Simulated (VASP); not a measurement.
# MoSe2 in VASP: notebook

The runs below take MoSe2 through single point, with r2SCAN, SCAN.

All numbers are computed with VASP 6.6.1; they aren't measurements. Logs are shortened: lines on timing, memory, paths and dates and some standing lists are left out, and cuts for length are marked.

## 1. The cell of the first run

The typed cell holds 24 atoms: a = 6.576 Å, b = 6.576 Å, c = 12.900 Å, α = 90.00°, β = 90.00°, γ = 120.00°.

## 2. Single point, r2SCAN (atoms moved at random)

The input, INCAR:

```
SYSTEM = MoSe2
  METAGGA = R2SCAN
  ISMEAR = 0
  SIGMA = 0.03
  LWAVE = .False.
  LCHARG = .False.
  ISIF = 2
  ISYM = 0
  PREC = Accurate
  LASPH = .True.
  LREAL = .False.
  ALGO = Normal
  EDIFF = 1E-6
  NELM = 120
  GGA_COMPAT = .False.
  ENCUT = 390
  EFERMI = MIDGAP
  LMIXTAU = .True.
  NSIM = 4
```

The input, KPOINTS:

```
k-points
0
Gamma
  1 1 1
```

The input, POSCAR:

```
MoSe2
1.0
    6.5760000000      0.0000000000      0.0000000000
   -3.2880000000      5.6949830552      0.0000000000
    0.0000000000      0.0000000000     12.9000000000
Mo Se
8 16
Direct
    0.3317370000      0.1627900000      0.7502370000
    0.3357030000      0.6747080000      0.7504020000
    0.8259500000      0.1692310000      0.7513210000
    0.8307210000      0.6723970000      0.7483220000
    0.1654650000      0.3356150000      0.2452100000
    0.1739020000      0.8438730000      0.2518530000
    0.6654560000      0.3341400000      0.2510180000
    0.6696200000      0.8355560000      0.2503170000
    0.3188940000      0.1612000000      0.3748330000
    0.3281020000      0.6640990000      0.3724500000
    0.8377130000      0.1689580000      0.3750810000
    0.8344130000      0.6692440000      0.3806560000
    0.1706410000      0.3489790000      0.8734110000
    0.1676180000      0.8312960000      0.8739860000
    0.6603220000      0.3303630000      0.8792180000
    0.6652950000      0.8415970000      0.8759080000
    0.3259240000      0.1602970000      0.1264260000
    0.3402040000      0.6704730000      0.1235760000
    0.8276540000      0.1611920000      0.1245130000
    0.8339310000      0.6654070000      0.1299490000
    0.1682670000      0.3405410000      0.6269990000
    0.1723110000      0.8379370000      0.6239650000
    0.6665880000      0.3390740000      0.6226920000
    0.6643910000      0.8298670000      0.6258610000
```

Potentials or basis: VASP PAW PBE potentials, release 64 (Mo_sv, Se).

Launch:

```
$ cat potpaw_PBE.64/Mo_sv/POTCAR potpaw_PBE.64/Se/POTCAR > POTCAR
$ mpirun -np 8 vasp_std > vasp.out
```

OUTCAR:

```text
SYSTEM = MoSe2
   METAGGA = R2SCAN
   ISMEAR = 0
   ISIF = 2
   ISYM = 0
   PREC = Accurate
   LASPH = .True.
   LREAL = .False.
   EDIFF = 1E-6
   NELM = 120
   ENCUT = 390
   EFERMI = MIDGAP

 ion  position               nearest neighbor table
   1  0.332  0.163  0.750-  22 2.47  14 2.47  15 2.50  21 2.51  23 2.52  13 2.54   2 3.22   3 3.23
                             4 3.26   4 3.32   3 3.35   2 3.35
   2  0.336  0.675  0.750-  13 2.44  14 2.44  24 2.47  22 2.47  16 2.48  21 2.48   1 3.22   3 3.24
                             4 3.26   4 3.31   3 3.34   1 3.35
   3  0.826  0.169  0.751-  16 2.46  15 2.49  23 2.50  13 2.52  24 2.52  21 2.52   1 3.23   2 3.24
                             4 3.28   4 3.29   2 3.34   1 3.35
   4  0.831  0.672  0.748-  24 2.43  23 2.50  14 2.51  16 2.52  22 2.52  15 2.58   1 3.26   2 3.26
                             3 3.28   3 3.29   2 3.31   1 3.32
   5  0.165  0.336  0.245-  17 2.45  18 2.47  19 2.48  10 2.49   9 2.51  11 2.51   6 3.26   8 3.28
                             7 3.28   7 3.29   8 3.30   6 3.32
   6  0.174  0.844  0.252-   9 2.41  17 2.42  10 2.46  20 2.49  18 2.55  12 2.55   7 3.23   5 3.26
                             8 3.29   8 3.29   5 3.32   7 3.35
   7  0.665  0.334  0.251-  20 2.45  11 2.50  19 2.51  17 2.51  12 2.54   9 2.54   6 3.23   8 3.28
                             5 3.28   8 3.29   5 3.29   6 3.35
   8  0.670  0.836  0.250-  20 2.46  19 2.46  18 2.49  11 2.49  10 2.50  12 2.53   5 3.28   7 3.28
                             6 3.29   6 3.29   7 3.29   5 3.30
   9  0.319  0.161  0.375-   6 2.41   5 2.51   7 2.54
  10  0.328  0.664  0.372-   6 2.46   5 2.49   8 2.50
  11  0.838  0.169  0.375-   8 2.49   7 2.50   5 2.51
  12  0.834  0.669  0.381-   8 2.53   7 2.54   6 2.55
  13  0.171  0.349  0.873-   2 2.44   3 2.52   1 2.54
  14  0.168  0.831  0.874-   2 2.44   1 2.47   4 2.51
[... 8 lines left out ...]
  23  0.667  0.339  0.623-   4 2.50   3 2.50   1 2.52
  24  0.664  0.830  0.626-   4 2.43   2 2.47   3 2.52

IMPORTANT INFORMATION: All symmetrisations will be switched off!
NOSYMM: (Re-)initialisation of all symmetry stuff for point group C_1.

----------------------------------------------------------------------------------------

                                     Primitive cell

  volume of cell :     483.1077

  direct lattice vectors                    reciprocal lattice vectors
     6.576000000  0.000000000  0.000000000     0.152068127  0.087796574  0.000000000
    -3.288000000  5.694983055  0.000000000     0.000000000  0.175593148  0.000000000
     0.000000000  0.000000000 12.900000000     0.000000000  0.000000000  0.077519380

  length of vectors
     6.576000000  6.576000000 12.900000000     0.175593148  0.175593148  0.077519380

  position of ions in fractional coordinates (direct lattice)
     0.331737000  0.162790000  0.750237000
     0.335703000  0.674708000  0.750402000
     0.825950000  0.169231000  0.751321000
     0.830721000  0.672397000  0.748322000
     0.165465000  0.335615000  0.245210000
     0.173902000  0.843873000  0.251853000
[... 16 lines left out ...]
     0.666588000  0.339074000  0.622692000
     0.664391000  0.829867000  0.625861000

  ion indices of the primitive-cell ions
   primitive index   ion index
                 1           1
                 2           2
                 3           3
                 4           4
                 5           5
                 6           6
[... 16 lines left out ...]
                23          23
                24          24

----------------------------------------------------------------------------------------

 KPOINTS: k-points

Automatic generation of k-mesh.
 Grid dimensions read from file:
 generate k-points for:    1    1    1

 Generating k-lattice:

  Cartesian coordinates                     Fractional coordinates (reciprocal lattice)
     0.152068127  0.087796574  0.000000000     1.000000000  0.000000000  0.000000000
     0.000000000  0.175593148  0.000000000     0.000000000  1.000000000  0.000000000
     0.000000000  0.000000000  0.077519380     0.000000000  0.000000000  1.000000000

  Length of vectors
     0.175593148  0.175593148  0.077519380

  Shift w.r.t. Gamma in fractional coordinates (k-lattice)
     0.000000000  0.000000000  0.000000000

 Subroutine IBZKPT returns following result:
 ===========================================

 Found      1 irreducible k-points:

 Following reciprocal coordinates:
            Coordinates               Weight
  0.000000  0.000000  0.000000      1.000000
   k-points           NKPTS =      1   k-points in BZ     NKDIM =      1   number of bands    NBANDS=    128
   number of dos      NEDOS =    301   number of ions     NIONS =     24
   total plane-waves  NPLWV = 148176
   dimension x,y,z NGX =    42 NGY =   42 NGZ =   84
   dimension x,y,z NGXF=    84 NGYF=   84 NGZF=  168
   ions per type =               8  16
   NGX,Y,Z   is equivalent  to a cutoff of  10.62, 10.62, 10.83 a.u.
   NGXF,Y,Z  is equivalent  to a cutoff of  21.24, 21.24, 21.65 a.u.
 SYSTEM =  MoSe2
   PREC   = accura    normal or accurate (medium, high low for compatibility)
   ISTART =      0    job   : 0-new  1-cont  2-samecut
   ICHARG =      2    charge: 1-file 2-atom 10-const
   ISPIN  =      1    spin polarized calculation?
   LNONCOLLINEAR =      F non collinear calculations
   LSORBIT =      F    spin-orbit coupling
   LASPH  =      T    aspherical Exc in radial PAW
   ENCUT  =  390.0 eV  28.66 Ry    5.35 a.u.  10.59 10.59 20.77*2*pi/ulx,y,z
   NELM   =    120;   NELMIN=  2; NELMDL= -5     # of ELM steps
   EDIFF  = 0.1E-05   stopping-criterion for ELM
   LREAL  =      F    real-space projection
   EDIFFG = 0.1E-04   stopping-criterion for IOM
   NSW    =      0    number of steps for IOM
   IBRION =     -1    ionic relax: 0-MD 1-quasi-New 2-CG
   NFREE  =      0    steps in history (QN), initial steepest desc. (CG)
   ISIF   =      2    stress and relaxation
   ISYM   =      0    0-nonsym 1-usesym 2-fastsym
   POTIM  = 0.5000    time-step for ionic-motion
   TEBEG  =    0.0;   TEEND  =   0.0 temperature during run

   SCALEE = 1.0000    scale energy and forces
   PSTRESS=    0.0 pullay stress
   NELECT =     208.0000    total number of electrons
   NUPDOWN=      -1.0000    fix difference up-down
   EMIN   =  10.00;   EMAX   =-10.00  energy-range for DOS
   EFERMI =   0.00;   METHOD = MIDGAP
   ISMEAR =     0;   SIGMA  =   0.03  broadening in eV -4-tet -1-fermi 0-gaus
   EFERMI_NEDOS =   21; number of points for ismear=-14 and -15
   IALGO  =     38    algorithm
   IMIX   =      4    mixing-type and parameters
     AMIX     =   0.40;   BMIX     =  1.00
     AMIX_MAG =   1.60;   BMIX_MAG =  1.00
  volume/ion in A,a.u.               =      20.13       135.84
  Fermi-wavevector in a.u.,A,eV,Ry     =   1.236179  2.336039 20.791580  1.528138
  Thomas-Fermi vector in A             =   2.370798
   LORBIT       =      0    0 simple, 1 ext, 2 COOP (PROOUT), +10 PAW based schemes
   METAGGA = R2SCAN    functional components
   LHFCALC =     F    Hartree Fock is set to
   AEXX    =    0.0000 exact exchange contribution
   IVDW    =     0    specifies the selected vdW correction
   LEPSILON=     F    determine dielectric tensor
   LRPA    =     F    only Hartree local field effects (RPA)

   CSHIFT  =0.1000    complex shift for real part using Kramers Kronig

   OMEGAMAX=  -1.0    maximum frequency
 non-spin polarized calculation
 Gauss-broadening in eV      SIGMA  =   0.03
  energy-cutoff  :      390.00
  volume of cell :      483.11
 maximum number of plane-waves:      8441
 NGX is ok and might be reduce to    42
   NGX = 21   NGY = 21   NGZ = 41

 number of electron     208.0000003 magnetization

 Free energy of the ion-electron system (eV)
  ---------------------------------------------------
  ext. energy  EPLUGINS =         0.00000000
  ---------------------------------------------------
  free energy    TOTEN  =      -447.33268863 eV

  energy without entropy =     -447.33268863  energy(sigma->0) =     -447.33268863

 E-fermi :   7.1641     XC(G=0): -11.2484

 val. band max:        6.5370106500   @ k =   0.0000   0.0000   0.0000
 cond. band min:       7.7912052659   @ k =   0.0000   0.0000   0.0000
 fundamental gap:      1.2541946160
 Fermi energy:         7.1641079579

 k-point     1 :       0.0000    0.0000    0.0000
  band No.  band energies     occupation
      1     -56.8154      2.00000
      2     -56.8143      2.00000
      3     -56.7923      2.00000
      4     -56.7899      2.00000
      5     -56.7863      2.00000
      6     -56.7789      2.00000
[... 108 lines left out ...]
    115       8.5845      0.00000
    116       8.5954      0.00000
 [bands above 116 left out]

------------------------ aborting loop because EDIFF is reached ----------------------------------------

  FORCE on cell =-STRESS in cart. coord.  units (eV):
  Direction    XX          YY          ZZ          XY          YZ          ZX
  --------------------------------------------------------------------------------------
  -------------------------------------------------------------------------------------
  Total       17.1779060     20.7802843     44.6885257     -1.2495891     -1.1276417      1.9674548
  in kB       56.9687714     68.9156913    148.2049327     -4.1441348     -3.7397085      6.5248629
  external PRESSURE =      91.3631318 kB  Pullay stress =       0.0000000 kB

 VOLUME and BASIS-vectors are now :
 -----------------------------------------------------------------------------
  energy-cutoff  :      390.00
  volume of cell :      483.11
      direct lattice vectors                 reciprocal lattice vectors
     6.576000000  0.000000000  0.000000000     0.152068127  0.087796574  0.000000000
    -3.288000000  5.694983055  0.000000000     0.000000000  0.175593148  0.000000000
     0.000000000  0.000000000 12.900000000     0.000000000  0.000000000  0.077519380

 POSITION                                       TOTAL-FORCE (eV/Angst)
 -----------------------------------------------------------------------------------
      1.64625      0.92709      9.67806        -0.047009      1.011240      0.139961
     -0.01086      3.84245      9.68019         0.309441      0.249338     -0.455978
      4.87502      0.96377      9.69204         0.501020      0.198113     -0.493698
      3.25198      3.82929      9.65335         0.857936     -0.691562      1.039198
     -0.01540      1.91132      3.16321        -0.127165     -0.518664      0.742242
     -1.63107      4.80584      3.24890        -0.515317     -2.078931     -0.130961
[... 16 lines left out ...]
      3.26861      1.93102      8.03273        -0.146466     -0.273906     -0.664961
      1.64043      4.72608      8.07361        -0.410124      0.782488     -1.623553
 -----------------------------------------------------------------------------------
    total drift:                               -0.000415      0.000138     -0.001410

  FREE ENERGIE OF THE ION-ELECTRON SYSTEM (eV)
  ---------------------------------------------------
  free  energy   TOTEN  =      -447.3326886339 eV

  energy  without entropy=     -447.3326886339  energy(sigma->0) =     -447.33268863
```

Run time: 47 s. Hardware: 8 MPI ranks of Intel Xeon Platinum 8488C (Sapphire Rapids), shared host; peak memory 0.19 GiB.

What came out:

```
Free energy   : -447.3327 eV
Pressure      : 9.1 GPa
Largest force : 2.201 eV/Å
```

Forces in eV/Å, atoms in the order of the input:
```
Mo  -0.047  1.011  0.140
Mo   0.309  0.249 -0.456
Mo   0.501  0.198 -0.494
Mo   0.858 -0.692  1.039
Mo  -0.127 -0.519  0.742
Mo  -0.515 -2.079 -0.131
Mo  -0.433 -0.770  0.956
Mo  -0.230 -0.342  0.952
Se   0.431  1.293  1.369
Se   0.491  0.156  1.368
Se  -0.081  0.180  0.856
Se   0.126  0.074  0.245
Se   0.102 -1.000  1.338
Se  -0.714  0.071  1.486
Se  -0.194  0.576  0.387
Se   0.331 -0.272  1.222
Se   0.532  0.775 -1.990
Se  -0.345  0.484 -1.179
Se  -0.189  0.411 -1.427
Se   0.327  0.370 -1.793
Se  -0.160 -0.468 -1.070
Se  -0.416 -0.217 -1.273
Se  -0.146 -0.274 -0.665
Se  -0.410  0.782 -1.624
```

Caveat: the k points lie up to 1.10 Å⁻¹ apart; the cell differs from its parent crystal (atoms moved at random); the PAW data sets were made with another functional, which shifts forces and pressure a little.

## 3. Single point, SCAN

The input, INCAR:

```
SYSTEM = MoSe2
  METAGGA = SCAN
  ISMEAR = 0
  SIGMA = 0.03
  LWAVE = .False.
  LCHARG = .False.
  ISIF = 2
  PREC = Accurate
  LASPH = .True.
  LREAL = .False.
  ALGO = Normal
  EDIFF = 1E-6
  NELM = 120
  GGA_COMPAT = .False.
  ENCUT = 440
  EFERMI = MIDGAP
  LMIXTAU = .True.
```

The input, KPOINTS:

```
k-points
0
Gamma
  8 8 2
```

The input, POSCAR:

```
MoSe2
1.0
    3.2880000000      0.0000000000      0.0000000000
   -1.6440000000      2.8474915276      0.0000000000
    0.0000000000      0.0000000000     12.9000000000
Mo Se
2 4
Direct
    0.6666666667      0.3333333333      0.7500000000
    0.3333333333      0.6666666667      0.2500000000
    0.6666666667      0.3333333333      0.3750000000
    0.3333333333      0.6666666667      0.8750000000
    0.6666666667      0.3333333333      0.1250000000
    0.3333333333      0.6666666667      0.6250000000
```

Potentials or basis: VASP PAW PBE potentials, release 64 (Mo_sv, Se).

Launch:

```
$ cat potpaw_PBE.64/Mo_sv/POTCAR potpaw_PBE.64/Se/POTCAR > POTCAR
$ mpirun -np 1 vasp_std > vasp.out
```

OUTCAR:

```text
SYSTEM = MoSe2
   METAGGA = SCAN
   ISMEAR = 0
   ISIF = 2
   PREC = Accurate
   LASPH = .True.
   LREAL = .False.
   EDIFF = 1E-6
   NELM = 120
   ENCUT = 440
   EFERMI = MIDGAP

 Found     20 irreducible k-points:

 Following reciprocal coordinates:
            Coordinates               Weight
  0.000000  0.000000  0.000000      1.000000
[... 294 lines left out ...]
  Direction    XX          YY          ZZ          XY          YZ          ZX
  --------------------------------------------------------------------------------------
  -------------------------------------------------------------------------------------
  Total        2.9606503      2.9606503      6.3787317     -0.0000000      0.0000000     -0.0000000
  in kB       39.2747775     39.2747775     84.6176497     -0.0000000      0.0000000     -0.0000000
  external PRESSURE =      54.3890682 kB  Pullay stress =       0.0000000 kB

 VOLUME and BASIS-vectors are now :
 -----------------------------------------------------------------------------
  energy-cutoff  :      440.00
  volume of cell :      120.78
      direct lattice vectors                 reciprocal lattice vectors
     3.288000000  0.000000000  0.000000000     0.304136253  0.175593148  0.000000000
    -1.644000000  2.847491528  0.000000000     0.000000000  0.351186295  0.000000000
     0.000000000  0.000000000 12.900000000     0.000000000  0.000000000  0.077519380

 POSITION                                       TOTAL-FORCE (eV/Angst)
 -----------------------------------------------------------------------------------
      1.64400      0.94916      9.67500        -0.000000      0.000000     -0.000000
     -0.00000      1.89833      3.22500         0.000000     -0.000000     -0.000000
      1.64400      0.94916      4.83750        -0.000000      0.000000      0.821650
     -0.00000      1.89833     11.28750         0.000000     -0.000000      0.821650
      1.64400      0.94916      1.61250        -0.000000      0.000000     -0.821650
     -0.00000      1.89833      8.06250         0.000000     -0.000000     -0.821650
 -----------------------------------------------------------------------------------
    total drift:                               -0.000000      0.000000     -0.000000

  FREE ENERGIE OF THE ION-ELECTRON SYSTEM (eV)
  ---------------------------------------------------
  free  energy   TOTEN  =      -154.1428744165 eV

  energy  without entropy=     -154.1428744165  energy(sigma->0) =     -154.14287442
```

OSZICAR:

```text
N       E                     dE             d eps       ncg     rms          rms(c)
DAV:   1     0.290245308653E+03    0.29025E+03   -0.27569E+04  1400   0.141E+03
DAV:   2    -0.146975544480E+03   -0.43722E+03   -0.42829E+03  1552   0.373E+02
DAV:   3    -0.170750402322E+03   -0.23775E+02   -0.23589E+02  1535   0.745E+01
DAV:   4    -0.171264005988E+03   -0.51360E+00   -0.51161E+00  1534   0.106E+01
[... 29 lines left out ...]
DAV:  34    -0.154142870499E+03    0.22057E-04   -0.29782E-05  1506   0.293E-02    0.120E-02
DAV:  35    -0.154142881885E+03   -0.11386E-04   -0.56190E-06  1130   0.198E-02    0.755E-03
DAV:  36    -0.154142873516E+03    0.83687E-05   -0.39203E-06  1170   0.144E-02    0.395E-03
DAV:  37    -0.154142874417E+03   -0.90005E-06   -0.33641E-06  1134   0.132E-02
   1 F= -.15414287E+03 E0= -.15414287E+03  d E =-.109311-139
```

stdout:

```text
POSCAR found type information on POSCAR MoSe
 POSCAR found :  2 types and       6 ions
 scaLAPACK will be used
 -----------------------------------------------------------------------------
|                                                                             |
|                                                                             |
|     You enforced a specific xc type in the INCAR file but a different       |
|     I HOPE YOU KNOW WHAT YOU ARE DOING!                                     |
|                                                                             |
 -----------------------------------------------------------------------------

 LDA part: xc-table for (None), standard interpolation
 POSCAR, INCAR and KPOINTS ok, starting setup
 FFT: planning ... GRIDC
 FFT: planning ... GRID_SOFT
 FFT: planning ... GRID
 WAVECAR not read
 entering main loop
```

Wall time 5.3 min (1 thread of AMD EPYC 9R45 (Zen 5), shared host); peak memory 0.22 GiB.

What came out:

```
Free energy            : -154.1429 eV
Pressure               : 5.4 GPa
Largest force          : 0.822 eV/Å
Band gap on the k mesh : 1.07 eV (least direct gap 1.77 eV)
```

Forces in eV/Å, atoms in the order of the input:
```
Mo   0.000  0.000  0.000
Mo   0.000  0.000  0.000
Se   0.000  0.000  0.822
Se   0.000  0.000  0.822
Se   0.000  0.000 -0.822
Se   0.000  0.000 -0.822
```

Stress tensor (GPa, compression positive):
```
3.93 0.00 0.00
0.00 3.93 0.00
0.00 0.00 8.46
```

Levels at points of the mesh, in eV from the valence-band top:
| k point | band 23 | band 24 | band 25 | band 26 | band 27 | band 28 | band 29 | band 30 |
| --- | --- | --- | --- | --- | --- | --- | --- | --- |
| (0.00, 0.00, 0.00) | -1.93 | -1.11 | -0.95 | 0.00 | 2.56 | 2.56 | 2.62 | 2.62 |
| (0.50, 0.00, 0.00) | -1.51 | -1.40 | -1.31 | -1.29 | 1.52 | 1.57 | 1.89 | 2.15 |
| (0.00, 0.00, 0.50) | -1.95 | -1.95 | -0.21 | -0.21 | 2.58 | 2.58 | 2.58 | 2.58 |
| (0.50, 0.00, 0.50) | -1.41 | -1.41 | -1.33 | -1.33 | 1.54 | 1.54 | 2.03 | 2.03 |

Caveat: the cell stands under pressure; the PAW data sets were made with another functional, which shifts forces and pressure a little. SCAN opens gaps a little over a GGA but as a rule still falls short of measured ones.
